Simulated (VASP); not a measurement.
A run of VASP 6.6.1 is set up as follows.

The input POSCAR:

```
C
1.0
    3.6304586775     -0.1652646158      0.1580465884
    0.1652646158     -3.5354861576     -0.0097806820
   -0.1580465884     -0.0097806820     -3.9377441536
C
8
Direct
    0.5106975328      0.0439041250     -0.0479674716
    0.0275881363      0.4266587482     -0.0679677593
   -0.0295584980     -0.0545086697      0.4625329888
    0.4517847558      0.4593366985      0.6014217784
    0.6588284006      0.7961028668      0.7778112314
    0.1853578696      0.2628412240      0.6670585880
    0.3318883984      0.7820595968      0.3026682212
    0.8634134046      0.2836054105      0.3044424230
```

Contents of INCAR.step1:

```
SYSTEM = C
ALGO = Normal ; EDIFF = 1E-5
ENCUT = 660 ; GGA = PE
GGA_COMPAT = .FALSE. ; ISMEAR = 0
LASPH = .TRUE. ; LCHARG = .FALSE.
LREAL = .FALSE. ; LWAVE = .TRUE.
NBANDS = 26 ; NELM = 120
PREC = Accurate ; SIGMA = 0.05
```

INCAR.step2

```
SYSTEM = C
ALGO = Normal ; EDIFF = 1E-6
ENCUT = 660 ; GGA_COMPAT = .FALSE.
ISIF = 2 ; ISMEAR = 0
ISTART = 1 ; LASPH = .TRUE.
LCHARG = .TRUE. ; LELF = .TRUE.
LMIXTAU = .TRUE. ; LREAL = .FALSE.
LVHAR = .TRUE. ; LWAVE = .FALSE.
METAGGA = R2SCAN ; NBANDS = 26
NELM = 120 ; PREC = Accurate
SIGMA = 0.05
```

The input KPOINTS:

```
k-points
0
G
  6 6 6
  0 0 0
```

Potentials or basis: VASP PAW PBE potentials, release 64 (C).

Launch:

```console
$ cat potpaw_PBE.64/C/POTCAR > POTCAR
$ cp INCAR.step1 INCAR
$ mpirun -np 1 vasp_std > vasp.out
$ cp INCAR.step2 INCAR
$ mpirun -np 1 vasp_std > vasp.out
```

Question: Estimate the band gap on the k mesh.

Answer: Zero (bands 16 and 17 overlap by 0.83 eV).

Question: Estimate the pressure.

Answer: 31.5 GPa.

Question: Predict the largest force.

Answer: 16.612 eV/Å.

Stress tensor (GPa, compression positive):
```
 43.31  28.77 -11.91
 28.77  59.16  25.47
-11.91  25.47  -7.92
```

Caveat: the cell differs from its parent crystal (atoms moved at random and the cell strained at random); the stress differs along the axes, from -8 to 59 GPa; the PAW data sets were made with another functional, which shifts forces and pressure a little.

Timing: the r2SCAN single point behind this (8 atoms in its input) took 6.4 min of wall time on one MPI rank of virtual AMD Turin. The host was shared with other jobs, which can slow a run.
